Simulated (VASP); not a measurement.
# Rh: electric field gradients with r2SCAN

Crystal: Rh.

```
Rh
1.0
    -1.53523    1.53523    1.53523
     1.53523   -1.53523    1.53523
     1.53523    1.53523   -1.53523
Rh
1
Direct
  0.00000 0.00000 0.00000
```

This isn't the form of Rh at room conditions, which is fcc.

* Program: VASP 6.6.1
* Task: electric field gradients
* Functional: r2SCAN
* Potentials or basis: VASP PAW PBE potentials, release 64 (Rh_sv_GW)
* Cutoff: 510 eV
* k mesh: 16 × 16 × 16
* Occupations: fermi-dirac, width 0.05 eV
* Spin: no spin polarisation
* Dipole correction: no
* Further INCAR settings: ALGO = Normal; EDIFF = 1e-08; NBANDS = 14

```
Pressure                                : -9.6 GPa
Band gap on the k mesh                  : zero (an odd number of electrons rules out a gap without spin polarisation)
Largest electric field gradient by atom : under 0.05 V/Å² on every atom
```

Levels at points of the mesh, in eV from the Fermi level:
```
           k point  band 6  band 7  band 8  band 9  band 10  band 11  band 12  band 13
(0.00, 0.00, 0.00)   -2.79   -2.79   -2.79   -0.45    -0.45    19.09    19.09    19.09
(0.50, 0.00, 0.00)   -4.28   -0.49   -0.11    1.58     1.61     9.51    15.20    18.96
(0.50, 0.50, 0.50)   -5.70    1.13    1.13    1.13     9.89     9.89     9.89    19.43
```

Wall time 66 s on 1 thread of Intel(R) Xeon(R) 6975P-C (Granite Rapids), on a shared host, peak memory 0.16 GiB.

Caveat: the cell stands under tension; the PAW data sets were made with another functional, which shifts forces and pressure a little.
